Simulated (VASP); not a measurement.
# Ag (Fm-3m) in VASP: notebook

Ag is run at these levels: MS2; tasks: band structure.

Everything below comes from runs of VASP 6.6.1. Logs are shortened: lines on timing, memory, paths and dates and some standing lists are left out, and cuts for length are marked.

### Step 1. The cell of the first run

It takes space group Fm-3m (No. 225, cubic). The conventional cell has a = 4.085 Å, b = 4.085 Å, c = 4.085 Å, α = 90.00°, β = 90.00°, γ = 90.00°. Ag (site symmetry m-3m) has 12 Ag at 2.89 Å within 3.8 Å.

### Step 2. Band structure, MS2

Input file INCAR:

```
SYSTEM = Ag
ALGO = Normal ; EDIFF = 1E-6
ENCUT = 500 ; GGA_COMPAT = .FALSE.
ISMEAR = 1 ; LASPH = .TRUE.
LCHARG = .FALSE. ; LMAXMIX = 4
LMIXTAU = .TRUE. ; LREAL = .FALSE.
LWAVE = .FALSE. ; METAGGA = MS2
NBANDS = 16 ; NELM = 120
PREC = Accurate ; SIGMA = 0.05
```

Input file KPOINTS:

```
Automatic mesh
0
Gamma
  26 26 26
  0 0 0
```

Input file KPOINTS_OPT:

```
path GXWKGLUWLK,UX
12
line-mode
reciprocal
 0.0000000000  0.0000000000  0.0000000000  G
 0.5000000000  0.0000000000  0.5000000000  X

 0.5000000000  0.0000000000  0.5000000000  X
 0.5000000000  0.2500000000  0.7500000000  W

 0.5000000000  0.2500000000  0.7500000000  W
 0.3750000000  0.3750000000  0.7500000000  K

 0.3750000000  0.3750000000  0.7500000000  K
 0.0000000000  0.0000000000  0.0000000000  G

 0.0000000000  0.0000000000  0.0000000000  G
 0.5000000000  0.5000000000  0.5000000000  L

 0.5000000000  0.5000000000  0.5000000000  L
 0.6250000000  0.2500000000  0.6250000000  U

 0.6250000000  0.2500000000  0.6250000000  U
 0.5000000000  0.2500000000  0.7500000000  W

 0.5000000000  0.2500000000  0.7500000000  W
 0.5000000000  0.5000000000  0.5000000000  L

 0.5000000000  0.5000000000  0.5000000000  L
 0.3750000000  0.3750000000  0.7500000000  K

 0.6250000000  0.2500000000  0.6250000000  U
 0.5000000000  0.0000000000  0.5000000000  X
```

Input file POSCAR:

```
Ag
1.0
    0.0000000000      2.0427500000      2.0427500000
    2.0427500000      0.0000000000      2.0427500000
    2.0427500000      2.0427500000      0.0000000000
Ag
1
Direct
    0.0000000000      0.0000000000      0.0000000000
```

Potentials or basis: VASP PAW PBE potentials, release 64 (Ag).

Started as:

```bash
> cat potpaw_PBE.64/Ag/POTCAR > POTCAR
> mpirun -np 1 vasp_std > vasp.out
```

OUTCAR:

```text
SYSTEM = Ag
   EDIFF = 1E-6
   ENCUT = 500
   ISMEAR = 1
   LASPH = .TRUE.
   LREAL = .FALSE.
   METAGGA = MS2
   NELM = 120
   PREC = Accurate

 ion  position               nearest neighbor table
   1  0.000  0.000  0.000-

  LATTYP: Found a face centered cubic cell.
 ALAT       =     4.0855000000

  Lattice vectors:

 A1 = (   0.0000000000,   2.0427500000,   2.0427500000)
 A2 = (   2.0427500000,   0.0000000000,   2.0427500000)
 A3 = (   2.0427500000,   2.0427500000,   0.0000000000)

Analysis of symmetry for initial positions (statically):
=====================================================================
 Subroutine PRICEL returns:
 Original cell was already a primitive cell.

 Routine SETGRP: Setting up the symmetry group for a
 face centered cubic supercell.

 Subroutine GETGRP returns: Found 48 space group operations
 (whereof 48 operations were pure point group operations)
 out of a pool of 48 trial point group operations.

The static configuration has the point symmetry O_h .

Analysis of symmetry for dynamics (positions and initial velocities):
=====================================================================
 Subroutine PRICEL returns:
 Original cell was already a primitive cell.

 Routine SETGRP: Setting up the symmetry group for a
 face centered cubic supercell.

 Subroutine GETGRP returns: Found 48 space group operations
 (whereof 48 operations were pure point group operations)
 out of a pool of 48 trial point group operations.

The dynamic configuration has the point symmetry O_h .

 Subroutine INISYM returns: Found 48 space group operations
 (whereof 48 operations are pure point group operations),
 and found     1 'primitive' translations

----------------------------------------------------------------------------------------

                                     Primitive cell

  volume of cell :      17.0481

  direct lattice vectors                    reciprocal lattice vectors
     0.000000000  2.042750000  2.042750000    -0.244768082  0.244768082  0.244768082
     2.042750000  0.000000000  2.042750000     0.244768082 -0.244768082  0.244768082
     2.042750000  2.042750000  0.000000000     0.244768082  0.244768082 -0.244768082

  length of vectors
     2.888884755  2.888884755  2.888884755     0.423950755  0.423950755  0.423950755

  position of ions in fractional coordinates (direct lattice)
     0.000000000  0.000000000  0.000000000

  ion indices of the primitive-cell ions
   primitive index   ion index
                 1           1
[... 74 lines left out ...]
   EDIFFG = 0.1E-04   stopping-criterion for IOM
   NSW    =      0    number of steps for IOM
   IBRION =     -1    ionic relax: 0-MD 1-quasi-New 2-CG
   NFREE  =      0    steps in history (QN), initial steepest desc. (CG)
   ISIF   =      2    stress and relaxation
   ISYM   =      2    0-nonsym 1-usesym 2-fastsym
   POTIM  = 0.5000    time-step for ionic-motion
   TEBEG  =    0.0;   TEEND  =   0.0 temperature during run

   SCALEE = 1.0000    scale energy and forces
   PSTRESS=    0.0 pullay stress
   NELECT =      11.0000    total number of electrons
   NUPDOWN=      -1.0000    fix difference up-down
   EMIN   =  10.00;   EMAX   =-10.00  energy-range for DOS
   EFERMI =   0.00;   METHOD = LEGACY
   ISMEAR =     1;   SIGMA  =   0.05  broadening in eV -4-tet -1-fermi 0-gaus
   EFERMI_NEDOS =   21; number of points for ismear=-14 and -15
   IALGO  =     38    algorithm
   IMIX   =      4    mixing-type and parameters
     AMIX     =   0.40;   BMIX     =  1.00
     AMIX_MAG =   1.60;   BMIX_MAG =  1.00
  volume/ion in A,a.u.               =      17.05       115.05
  Fermi-wavevector in a.u.,A,eV,Ry     =   1.414644  2.673290 27.228221  2.001218
  Thomas-Fermi vector in A             =   2.536165
   LORBIT       =      0    0 simple, 1 ext, 2 COOP (PROOUT), +10 PAW based schemes
   METAGGA = MS2    functional components
   LHFCALC =     F    Hartree Fock is set to
   AEXX    =    0.0000 exact exchange contribution
   IVDW    =     0    specifies the selected vdW correction
   LEPSILON=     F    determine dielectric tensor
   LRPA    =     F    only Hartree local field effects (RPA)

   CSHIFT  =0.1000    complex shift for real part using Kramers Kronig

   OMEGAMAX=  -1.0    maximum frequency
 non-spin polarized calculation
 Methfessel and Paxton  Order N= 1 SIGMA  =   0.05
  energy-cutoff  :      500.00
  volume of cell :       17.05
 maximum number of plane-waves:       447
 NGX is ok and might be reduce to    24

 number of electron      10.9999999 magnetization

 Free energy of the ion-electron system (eV)
  ---------------------------------------------------
  ext. energy  EPLUGINS =         0.00000000
  ---------------------------------------------------
  free energy    TOTEN  =        -0.20160483 eV

  energy without entropy =       -0.20163468  energy(sigma->0) =       -0.20161478

 E-fermi :   8.3067     XC(G=0): -12.8791

 val. band max:        8.2856797182   @ k =   0.5000   0.1538   0.0385
 cond. band min:       8.3669726767   @ k =   0.4615   0.2692   0.0000
 fundamental gap:      0.0812929585
 Fermi energy:         8.3066938893

 k-point     1 :       0.0000    0.0000    0.0000
  band No.  band energies     occupation
      1       0.4381      2.00000
      2       3.4723      2.00000
      3       3.4723      2.00000
      4       3.4723      2.00000
      5       4.4836      2.00000
      6       4.4836      2.00000
[... 433 lines left out ...]
      3       3.5448      2.00000
      4       4.8192      2.00000
      5       5.1325      2.00000
      6       5.8879      2.00000
[... 8 lines left out ...]
     15      41.3111      0.00000
     16      42.5551      0.00000

 [... further k-points ...]

------------------------ aborting loop because EDIFF is reached ----------------------------------------

  FORCE on cell =-STRESS in cart. coord.  units (eV):
  Direction    XX          YY          ZZ          XY          YZ          ZX
  --------------------------------------------------------------------------------------
  -------------------------------------------------------------------------------------
  Total       -0.1702437     -0.1702437     -0.1702437      0.0000000     -0.0000000      0.0000000
  in kB      -15.9994806    -15.9994806    -15.9994806      0.0000000     -0.0000000      0.0000000
  external PRESSURE =     -15.9994806 kB  Pullay stress =       0.0000000 kB

 VOLUME and BASIS-vectors are now :
 -----------------------------------------------------------------------------
  energy-cutoff  :      500.00
  volume of cell :       17.05
      direct lattice vectors                 reciprocal lattice vectors
     0.000000000  2.042750000  2.042750000    -0.244768082  0.244768082  0.244768082
     2.042750000  0.000000000  2.042750000     0.244768082 -0.244768082  0.244768082
     2.042750000  2.042750000  0.000000000     0.244768082  0.244768082 -0.244768082

 POSITION                                       TOTAL-FORCE (eV/Angst)
 -----------------------------------------------------------------------------------
      0.00000      0.00000      0.00000         0.000000      0.000000      0.000000
 -----------------------------------------------------------------------------------
    total drift:                               -0.000000      0.000000     -0.000000

  FREE ENERGIE OF THE ION-ELECTRON SYSTEM (eV)
  ---------------------------------------------------
  free  energy   TOTEN  =        -0.2016048305 eV

  energy  without entropy=       -0.2016346813  energy(sigma->0) =       -0.20161478
```

Wall time 8.5 min (1 thread of Intel Xeon Platinum 8259CL at 2.50GHz (Skylake/Cascade Lake), shared host); peak memory 0.31 GiB.

Results:

- Free energy: -0.2016 eV
- Pressure: -1.6 GPa
- Band gap along the path: zero within the smearing

Levels at the corners of the path, in eV from the Fermi level:
```tsv
point	band 2	band 3	band 4	band 5	band 6	band 7	band 8	band 9
Γ	-4.83	-4.83	-4.83	-3.82	-3.82	16.41	20.03	20.03
X	-6.36	-3.05	-2.77	-2.77	1.53	6.87	10.82	10.82
X	-6.36	-3.05	-2.77	-2.77	1.53	6.87	10.82	10.82
W	-5.13	-5.13	-3.81	-2.77	5.95	5.95	7.26	8.16
W	-5.13	-5.13	-3.81	-2.77	5.95	5.95	7.26	8.16
K	-5.66	-4.12	-3.60	-3.06	4.26	5.33	7.24	12.94
K	-5.66	-4.12	-3.60	-3.06	4.26	5.33	7.24	12.94
Γ	-4.83	-4.83	-4.83	-3.82	-3.82	16.41	20.03	20.03
Γ	-4.83	-4.83	-4.83	-3.82	-3.82	16.41	20.03	20.03
L	-4.88	-4.88	-3.00	-3.00	-0.52	3.71	15.57	18.26
L	-4.88	-4.88	-3.00	-3.00	-0.52	3.71	15.57	18.26
U	-5.66	-4.12	-3.60	-3.06	4.26	5.33	7.24	12.94
U	-5.66	-4.12	-3.60	-3.06	4.26	5.33	7.24	12.94
W	-5.13	-5.13	-3.81	-2.77	5.95	5.95	7.26	8.16
W	-5.13	-5.13	-3.81	-2.77	5.95	5.95	7.26	8.16
L	-4.88	-4.88	-3.00	-3.00	-0.52	3.71	15.57	18.26
L	-4.88	-4.88	-3.00	-3.00	-0.52	3.71	15.57	18.26
K	-5.66	-4.12	-3.60	-3.06	4.26	5.33	7.24	12.94
U	-5.66	-4.12	-3.60	-3.06	4.26	5.33	7.24	12.94
X	-6.36	-3.05	-2.77	-2.77	1.53	6.87	10.82	10.82
```

Caveat: the PAW data sets were made with another functional, which shifts forces and pressure a little.

### Step 3. Band structure, MS2

Input file INCAR:

```
SYSTEM = Ag
ALGO = Normal ; EDIFF = 1E-6
ENCUT = 320 ; GGA_COMPAT = .FALSE.
ISMEAR = 1 ; LASPH = .TRUE.
LCHARG = .FALSE. ; LMAXMIX = 4
LMIXTAU = .TRUE. ; LREAL = .FALSE.
LWAVE = .FALSE. ; METAGGA = MS2
NBANDS = 16 ; NELM = 120
PREC = Normal ; SIGMA = 0.05
```

KPOINTS is that of step 2.

KPOINTS_OPT is that of step 2.

POSCAR is that of step 2.

Potentials or basis: VASP PAW PBE potentials, release 64 (Ag).

Started as:

```bash
> cat potpaw_PBE.64/Ag/POTCAR > POTCAR
> mpirun -np 1 vasp_std > vasp.out
```

OUTCAR:

```text
SYSTEM = Ag
   EDIFF = 1E-6
   ENCUT = 320
   ISMEAR = 1
   LASPH = .TRUE.
   LREAL = .FALSE.
   METAGGA = MS2
   NELM = 120
   PREC = Normal

 ion  position               nearest neighbor table
   1  0.000  0.000  0.000-

  LATTYP: Found a face centered cubic cell.
 ALAT       =     4.0855000000

  Lattice vectors:

 A1 = (   0.0000000000,   2.0427500000,   2.0427500000)
 A2 = (   2.0427500000,   0.0000000000,   2.0427500000)
 A3 = (   2.0427500000,   2.0427500000,   0.0000000000)

[... 640 lines left out ...]

 [... further k-points ...]

------------------------ aborting loop because EDIFF is reached ----------------------------------------

  FORCE on cell =-STRESS in cart. coord.  units (eV):
  Direction    XX          YY          ZZ          XY          YZ          ZX
  --------------------------------------------------------------------------------------
  -------------------------------------------------------------------------------------
  Total       -0.2273973     -0.2273973     -0.2273973     -0.0000000     -0.0000000     -0.0000000
  in kB      -21.3707712    -21.3707712    -21.3707712     -0.0000000     -0.0000000     -0.0000000
  external PRESSURE =     -21.3707712 kB  Pullay stress =       0.0000000 kB

 VOLUME and BASIS-vectors are now :
 -----------------------------------------------------------------------------
  energy-cutoff  :      320.00
  volume of cell :       17.05
      direct lattice vectors                 reciprocal lattice vectors
     0.000000000  2.042750000  2.042750000    -0.244768082  0.244768082  0.244768082
     2.042750000  0.000000000  2.042750000     0.244768082 -0.244768082  0.244768082
     2.042750000  2.042750000  0.000000000     0.244768082  0.244768082 -0.244768082

 POSITION                                       TOTAL-FORCE (eV/Angst)
 -----------------------------------------------------------------------------------
      0.00000      0.00000      0.00000         0.000000     -0.000000     -0.000000
 -----------------------------------------------------------------------------------
    total drift:                               -0.000000     -0.000000     -0.000000

  FREE ENERGIE OF THE ION-ELECTRON SYSTEM (eV)
  ---------------------------------------------------
  free  energy   TOTEN  =        -0.2164037283 eV

  energy  without entropy=       -0.2164340120  energy(sigma->0) =       -0.21641382
```

stdout:

```text
POSCAR found type information on POSCAR Ag
 POSCAR found :  1 types and       1 ions
 scaLAPACK will be used
 -----------------------------------------------------------------------------
|                                                                             |
|                                                                             |
|     You enforced a specific xc type in the INCAR file but a different       |
|     I HOPE YOU KNOW WHAT YOU ARE DOING!                                     |
|                                                                             |
 -----------------------------------------------------------------------------

 LDA part: xc-table for (None), standard interpolation
 POSCAR, INCAR and KPOINTS ok, starting setup
 FFT: planning ... GRIDC
 FFT: planning ... GRID_SOFT
 FFT: planning ... GRID
 WAVECAR not read
 entering main loop
 Start KPOINTS_OPT (optional k-point list driver)
k-point batch [1-120\120]
```

It took 2.1 min on 1 thread of Intel Xeon Platinum 8259CL at 2.50GHz (Skylake/Cascade Lake), shared host; peak memory 0.2 GiB.

Results:

```yaml
Free_energy: -0.2164 eV
Pressure: -2.1 GPa
Band_gap_along_the_path: zero within the smearing
```

Levels at the corners of the path, in eV from the Fermi level:
```
point  band 3  band 4  band 5  band 6  band 7  band 8
    Γ   -4.83   -4.83   -3.82   -3.82   16.42   20.03
    X   -3.05   -2.77   -2.77    1.53    6.86   10.82
    X   -3.05   -2.77   -2.77    1.53    6.86   10.82
    W   -5.12   -3.81   -2.77    5.95    5.95    7.25
    W   -5.12   -3.81   -2.77    5.95    5.95    7.25
    K   -4.12   -3.60   -3.05    4.26    5.32    7.24
    K   -4.12   -3.60   -3.05    4.26    5.32    7.24
    Γ   -4.83   -4.83   -3.82   -3.82   16.42   20.03
    Γ   -4.83   -4.83   -3.82   -3.82   16.42   20.03
    L   -4.87   -2.99   -2.99   -0.52    3.71   15.57
    L   -4.87   -2.99   -2.99   -0.52    3.71   15.57
    U   -4.12   -3.60   -3.05    4.26    5.32    7.24
    U   -4.12   -3.60   -3.05    4.26    5.32    7.24
    W   -5.12   -3.81   -2.77    5.95    5.95    7.25
    W   -5.12   -3.81   -2.77    5.95    5.95    7.25
    L   -4.87   -2.99   -2.99   -0.52    3.71   15.57
    L   -4.87   -2.99   -2.99   -0.52    3.71   15.57
    K   -4.12   -3.60   -3.05    4.26    5.32    7.24
    U   -4.12   -3.60   -3.05    4.26    5.32    7.24
    X   -3.05   -2.77   -2.77    1.53    6.86   10.82
```

Caveat: the PAW data sets were made with another functional, which shifts forces and pressure a little.
